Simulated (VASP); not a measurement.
# KCl (Fm-3m) in VASP: single point with r2SCAN

Aim: the single point of KCl with r2SCAN.

Everything below comes from runs of VASP 6.6.1. Logs are shortened: lines on timing, memory, paths and dates and some standing lists are left out, and cuts for length are marked.

### Step 1. The cell of the first run

The structure is cubic, space group Fm-3m (No. 225). Conventional cell: a = 6.478 Å, b = 6.478 Å, c = 6.478 Å, α = 90.00°, β = 90.00°, γ = 90.00°. Within 4.3 Å of K (site symmetry m-3m) lie 6 Cl at 3.24 Å. Cl (site symmetry m-3m) has 6 K at 3.24 Å within 4.3 Å.

### Step 2. Single point, r2SCAN (equal strain along all axes, cell held: +3.0 %)

Input file POSCAR:

```
KCl
1.0
    3.2388270267      3.2388270267      0.0000000000
   -3.2388270267      3.2388270267      0.0000000000
    0.0000000000      0.0000000000      6.4776540535
K Cl
2 2
Direct
    0.0000000000      0.0000000000      0.0000000000
    0.5000000000      0.5000000000      0.5000000000
    0.5000000000      0.5000000000      0.0000000000
    0.0000000000      0.0000000000      0.5000000000
```

Input file INCAR.step1:

```
SYSTEM = KCl
PREC     = Accurate       ! precision mode
ENCUT    = 520            ! plane-wave cutoff, eV
ISMEAR   = 0              ! smearing method
SIGMA    = 0.02           ! smearing width, eV
LREAL    = .FALSE.        ! projectors in reciprocal space
LASPH    = .TRUE.         ! aspherical terms in the spheres
NELM     = 80             ! most SCF steps
NBANDS   = 24             ! bands
GGA      = PE             ! functional
ALGO     = Normal         ! electronic algorithm
EDIFF    = 1E-4           ! SCF threshold, eV
LWAVE    = .TRUE.         ! write WAVECAR
LCHARG   = .FALSE.        ! write CHGCAR
```

Input file INCAR.step2:

```
SYSTEM = KCl
PREC     = Accurate       ! precision mode
ENCUT    = 520            ! plane-wave cutoff, eV
EDIFF    = 1E-6           ! SCF threshold, eV
ISMEAR   = 0              ! smearing method
SIGMA    = 0.02           ! smearing width, eV
LREAL    = .FALSE.        ! projectors in reciprocal space
LASPH    = .TRUE.         ! aspherical terms in the spheres
NELM     = 80             ! most SCF steps
ALGO     = Normal         ! electronic algorithm
ISIF     = 2              ! what is computed and relaxed
LWAVE    = .FALSE.        ! write WAVECAR
LCHARG   = .FALSE.        ! write CHGCAR
METAGGA  = R2SCAN         ! meta-GGA
LMIXTAU  = .TRUE.       
NBANDS   = 24             ! bands
ISTART   = 1
```

Input file KPOINTS:

```
Automatic mesh
0
G
  6 6 4
  0 0 0
```

Potentials or basis: VASP PAW PBE potentials, release 64 (K_sv, Cl).

Started as:

```sh
cat potpaw_PBE.64/K_sv/POTCAR potpaw_PBE.64/Cl/POTCAR > POTCAR
cp INCAR.step1 INCAR
mpirun -np 1 vasp_std > vasp.out
cp INCAR.step2 INCAR
mpirun -np 1 vasp_std > vasp.out
```

OUTCAR:

```text
SYSTEM = KCl
   PREC = Accurate
   ENCUT = 520
   EDIFF = 1E-6
   ISMEAR = 0
   LREAL = .FALSE.
   LASPH = .TRUE.
   NELM = 80
   ISIF = 2
   METAGGA = R2SCAN
   ISTART = 1

 ion  position               nearest neighbor table
   1  0.000  0.000  0.000-
   2  0.500  0.500  0.500-
   3  0.500  0.500  0.000-
   4  0.000  0.000  0.500-

  LATTYP: Found a simple tetragonal cell.
 ALAT       =     4.5803931073
 C/A-ratio  =     1.4142135624

  Lattice vectors:

 A1 = (   3.2388270267,   3.2388270267,   0.0000000000)
 A2 = (  -3.2388270267,   3.2388270267,   0.0000000000)
 A3 = (   0.0000000000,   0.0000000000,   6.4776540535)

Analysis of symmetry for initial positions (statically):
=====================================================================
 Subroutine PRICEL returns following result:

  LATTYP: Found a face centered cubic cell.
 ALAT       =     6.4776540535

  Lattice vectors:

 A1 = (   0.0000000000,  -3.2388270267,  -3.2388270268)
 A2 = (   3.2388270267,   0.0000000000,  -3.2388270268)
 A3 = (   3.2388270267,  -3.2388270267,  -0.0000000000)

   2 primitive cells build up your supercell.

 Routine SETGRP: Setting up the symmetry group for a
 simple tetragonal supercell.

 Subroutine GETGRP returns: Found 16 space group operations
 (whereof 16 operations were pure point group operations)
 out of a pool of 16 trial point group operations.

The static configuration has the point symmetry D_4h.

Analysis of symmetry for dynamics (positions and initial velocities):
=====================================================================
 Subroutine PRICEL returns following result:

  LATTYP: Found a face centered cubic cell.
 ALAT       =     6.4776540535

  Lattice vectors:

 A1 = (   0.0000000000,  -3.2388270267,  -3.2388270268)
 A2 = (   3.2388270267,   0.0000000000,  -3.2388270268)
 A3 = (   3.2388270267,  -3.2388270267,  -0.0000000000)

   2 primitive cells build up your supercell.

 Routine SETGRP: Setting up the symmetry group for a
 simple tetragonal supercell.

 Subroutine GETGRP returns: Found 16 space group operations
 (whereof 16 operations were pure point group operations)
 out of a pool of 16 trial point group operations.

The dynamic configuration has the point symmetry D_4h.

 Subroutine INISYM returns: Found 16 space group operations
 (whereof 16 operations are pure point group operations),
 and found     2 'primitive' translations

----------------------------------------------------------------------------------------

                                     Primitive cell

  volume of cell :      67.9506

  direct lattice vectors                    reciprocal lattice vectors
     0.000000000 -3.238827027 -3.238827027    -0.154376877 -0.154376877 -0.154376877
     3.238827027  0.000000000 -3.238827027     0.154376877  0.154376877 -0.154376877
     3.238827027 -3.238827027 -0.000000000     0.154376877 -0.154376877  0.154376877

  length of vectors
     4.580393107  4.580393107  4.580393107     0.267388594  0.267388594  0.267388594

  position of ions in fractional coordinates (direct lattice)
     0.000000000  0.000000000  0.000000000
     0.500000000  0.500000000  0.500000000

  ion indices of the primitive-cell ions
   primitive index   ion index
                 1           1
                 2           4

----------------------------------------------------------------------------------------

 KPOINTS: Automatic mesh

Automatic generation of k-mesh.
 Grid dimensions read from file:
 generate k-points for:    6    6    4

 Generating k-lattice:

  Cartesian coordinates                     Fractional coordinates (reciprocal lattice)
     0.025729479  0.025729479  0.000000000     0.166666667  0.000000000  0.000000000
    -0.025729479  0.025729479  0.000000000     0.000000000  0.166666667  0.000000000
     0.000000000  0.000000000  0.038594219     0.000000000  0.000000000  0.250000000

  Length of vectors
     0.036386979  0.036386979  0.038594219

  Shift w.r.t. Gamma in fractional coordinates (k-lattice)
     0.000000000  0.000000000  0.000000000

 Subroutine IBZKPT returns following result:
 ===========================================

 Found     30 irreducible k-points:

 Following reciprocal coordinates:
            Coordinates               Weight
  0.000000  0.000000  0.000000      1.000000
  0.166667  0.000000  0.000000      4.000000
  0.333333  0.000000  0.000000      4.000000
  0.500000  0.000000  0.000000      2.000000
  0.166667  0.166667  0.000000      4.000000
  0.333333  0.166667  0.000000      8.000000
[... 16 lines left out ...]
  0.333333  0.000000  0.500000      4.000000
  0.500000  0.000000  0.500000      2.000000
 [... further k-points ...]
   k-points           NKPTS =     30   k-points in BZ     NKDIM =     30   number of bands    NBANDS=     24
   number of dos      NEDOS =    301   number of ions     NIONS =      4
   total plane-waves  NPLWV =  62208
   dimension x,y,z NGX =    36 NGY =   36 NGZ =   48
   dimension x,y,z NGXF=    72 NGYF=   72 NGZF=   96
   ions per type =               2   2
   NGX,Y,Z   is equivalent  to a cutoff of  13.07, 13.07, 12.32 a.u.
   NGXF,Y,Z  is equivalent  to a cutoff of  26.13, 26.13, 24.64 a.u.
 SYSTEM =  KCl
   PREC   = accura    normal or accurate (medium, high low for compatibility)
   ISTART =      1    job   : 0-new  1-cont  2-samecut
   ICHARG =      0    charge: 1-file 2-atom 10-const
   ISPIN  =      1    spin polarized calculation?
   LNONCOLLINEAR =      F non collinear calculations
   LSORBIT =      F    spin-orbit coupling
   LASPH  =      T    aspherical Exc in radial PAW
   ENCUT  =  520.0 eV  38.22 Ry    6.18 a.u.   8.52  8.52 12.04*2*pi/ulx,y,z
   NELM   =     80;   NELMIN=  2; NELMDL=  0     # of ELM steps
   EDIFF  = 0.1E-05   stopping-criterion for ELM
   LREAL  =      F    real-space projection
   EDIFFG = 0.1E-04   stopping-criterion for IOM
   NSW    =      0    number of steps for IOM
   IBRION =     -1    ionic relax: 0-MD 1-quasi-New 2-CG
   NFREE  =      0    steps in history (QN), initial steepest desc. (CG)
   ISIF   =      2    stress and relaxation
   ISYM   =      2    0-nonsym 1-usesym 2-fastsym
   POTIM  = 0.5000    time-step for ionic-motion
   TEBEG  =    0.0;   TEEND  =   0.0 temperature during run
   PSTRESS=    0.0 pullay stress
   NELECT =      32.0000    total number of electrons
   NUPDOWN=      -1.0000    fix difference up-down
   EMIN   =  10.00;   EMAX   =-10.00  energy-range for DOS
   EFERMI =   0.00;   METHOD = LEGACY
   ISMEAR =     0;   SIGMA  =   0.02  broadening in eV -4-tet -1-fermi 0-gaus
   EFERMI_NEDOS =   21; number of points for ismear=-14 and -15
   IALGO  =     38    algorithm
   IMIX   =      4    mixing-type and parameters
     AMIX     =   0.40;   BMIX     =  1.00
     AMIX_MAG =   1.60;   BMIX_MAG =  1.00
  volume/ion in A,a.u.               =      33.98       229.28
  Fermi-wavevector in a.u.,A,eV,Ry     =   1.010921  1.910363 13.904618  1.021961
  Thomas-Fermi vector in A             =   2.143939
   LORBIT       =      0    0 simple, 1 ext, 2 COOP (PROOUT), +10 PAW based schemes
   METAGGA = R2SCAN    functional components
   LHFCALC =     F    Hartree Fock is set to
   AEXX    =    0.0000 exact exchange contribution
   IVDW    =     0    specifies the selected vdW correction
   LEPSILON=     F    determine dielectric tensor
   LRPA    =     F    only Hartree local field effects (RPA)
 non-spin polarized calculation
 Gauss-broadening in eV      SIGMA  =   0.02
  energy-cutoff  :      520.00
  volume of cell :      135.90
 maximum number of plane-waves:      3700
 NGX is ok and might be reduce to    36

 number of electron      32.0000007 magnetization

 Free energy of the ion-electron system (eV)
  ---------------------------------------------------
  ext. energy  EPLUGINS =         0.00000000
  ---------------------------------------------------
  free energy    TOTEN  =       -32.96351849 eV

  energy without entropy =      -32.96351849  energy(sigma->0) =      -32.96351849

 E-fermi :  -2.4011     XC(G=0):  -7.5696

 val. band max:       -2.5824510135   @ k =   0.0000   0.0000   0.0000
 cond. band min:       2.9561779052   @ k =   0.0000   0.0000   0.0000
 fundamental gap:      5.5386289186
 Fermi energy:        -2.4011012251

 k-point     1 :       0.0000    0.0000    0.0000
  band No.  band energies     occupation
      1     -31.0751      2.00000
      2     -31.0668      2.00000
      3     -15.1612      2.00000
      4     -15.0794      2.00000
      5     -13.8604      2.00000
      6     -13.8018      2.00000
[... 16 lines left out ...]
     23       7.3946      0.00000
     24       7.3949      0.00000

 k-point     2 :       0.1667    0.0000    0.0000
  band No.  band energies     occupation
      1     -31.0740      2.00000
      2     -31.0668      2.00000
      3     -15.1851      2.00000
      4     -15.1164      2.00000
      5     -13.8526      2.00000
      6     -13.7962      2.00000
[... 16 lines left out ...]
     23       7.1388      0.00000
     24       7.5577      0.00000

 k-point     3 :       0.3333    0.0000    0.0000
  band No.  band energies     occupation
      1     -31.0714      2.00000
      2     -31.0672      2.00000
      3     -15.2264      2.00000
      4     -15.1887      2.00000
      5     -13.8322      2.00000
      6     -13.7836      2.00000
[... 16 lines left out ...]
     23       7.6408      0.00000
     24       7.8575      0.00000

 k-point     4 :       0.5000    0.0000    0.0000
  band No.  band energies     occupation
      1     -31.0687      2.00000
      2     -31.0687      2.00000
      3     -15.2343      2.00000
      4     -15.2343      2.00000
      5     -13.8066      2.00000
      6     -13.8066      2.00000
[... 16 lines left out ...]
     23       7.8688      0.00000
     24       7.8688      0.00000

 k-point     5 :       0.1667    0.1667    0.0000
  band No.  band energies     occupation
      1     -31.0730      2.00000
      2     -31.0667      2.00000
      3     -15.1927      2.00000
      4     -15.1328      2.00000
      5     -13.8457      2.00000
      6     -13.8164      2.00000
[... 16 lines left out ...]
     23       7.0611      0.00000
     24       7.6011      0.00000

 k-point     6 :       0.3333    0.1667    0.0000
  band No.  band energies     occupation
      1     -31.0706      2.00000
      2     -31.0670      2.00000
      3     -15.2044      2.00000
      4     -15.1695      2.00000
      5     -13.8277      2.00000
      6     -13.8116      2.00000
[... 16 lines left out ...]
     23       7.8764      0.00000
     24       7.8879      0.00000
[... 379 lines left out ...]
 k-point    21 :       0.0000    0.0000    0.5000
  band No.  band energies     occupation
      1     -31.0709      2.00000
      2     -31.0709      2.00000
      3     -15.1909      2.00000
      4     -15.1909      2.00000
      5     -13.7825      2.00000
      6     -13.7825      2.00000
[... 16 lines left out ...]
     23       7.8189      0.00000
     24       7.8258      0.00000

 k-point    22 :       0.1667    0.0000    0.5000
  band No.  band energies     occupation
      1     -31.0703      2.00000
      2     -31.0703      2.00000
      3     -15.2180      2.00000
      4     -15.2180      2.00000
      5     -13.7794      2.00000
      6     -13.7794      2.00000
[... 16 lines left out ...]
     23       7.9189      0.00000
     24       7.9189      0.00000

 k-point    23 :       0.3333    0.0000    0.5000
  band No.  band energies     occupation
      1     -31.0692      2.00000
      2     -31.0692      2.00000
      3     -15.2692      2.00000
      4     -15.2692      2.00000
      5     -13.7731      2.00000
      6     -13.7731      2.00000
[... 16 lines left out ...]
     23       8.2352      0.00000
     24       8.2352      0.00000

 k-point    24 :       0.5000    0.0000    0.5000
  band No.  band energies     occupation
      1     -31.0687      2.00000
      2     -31.0687      2.00000
      3     -15.2936      2.00000
      4     -15.2936      2.00000
      5     -13.7700      2.00000
      6     -13.7700      2.00000
[... 16 lines left out ...]
     23       8.4532      0.00000
     24       8.4532      0.00000

 [... further k-points ...]

------------------------ aborting loop because EDIFF is reached ----------------------------------------

  FORCE on cell =-STRESS in cart. coord.  units (eV):
  Direction    XX          YY          ZZ          XY          YZ          ZX
  --------------------------------------------------------------------------------------
  -------------------------------------------------------------------------------------
  Total       -1.1714425     -1.1714425     -1.1699834      0.0000000      0.0000000      0.0000000
  in kB      -13.8104647    -13.8104647    -13.7932639      0.0000000      0.0000000      0.0000000
  external PRESSURE =     -13.8047311 kB  Pullay stress =       0.0000000 kB

 VOLUME and BASIS-vectors are now :
 -----------------------------------------------------------------------------
  energy-cutoff  :      520.00
  volume of cell :      135.90
      direct lattice vectors                 reciprocal lattice vectors
     3.238827027  3.238827027  0.000000000     0.154376877  0.154376877  0.000000000
    -3.238827027  3.238827027  0.000000000    -0.154376877  0.154376877  0.000000000
     0.000000000  0.000000000  6.477654054     0.000000000  0.000000000  0.154376877

 POSITION                                       TOTAL-FORCE (eV/Angst)
 -----------------------------------------------------------------------------------
      0.00000      0.00000      0.00000        -0.000000      0.000000      0.000000
      0.00000      3.23883      3.23883         0.000000      0.000000     -0.000000
      0.00000      3.23883      0.00000        -0.000000     -0.000000      0.000000
      0.00000      0.00000      3.23883         0.000000     -0.000000      0.000000
 -----------------------------------------------------------------------------------
    total drift:                               -0.000000      0.000000      0.000000

  FREE ENERGIE OF THE ION-ELECTRON SYSTEM (eV)
  ---------------------------------------------------
  free  energy   TOTEN  =       -32.9635184924 eV

  energy  without entropy=      -32.9635184924  energy(sigma->0) =      -32.96351849
```

Wall time 3.1 min (1 thread of Intel Xeon (Emerald Rapids), shared host); peak memory 0.29 GiB.

Results:

```
Free energy            : -32.9635 eV
Pressure               : -1.4 GPa
Band gap on the k mesh : 5.54 eV
```

Caveat: the cell differs from its parent crystal (equal strain along all axes, cell held: +3.0 %); the PAW data sets were made with another functional, which shifts forces and pressure a little. A k mesh can miss the band edges.
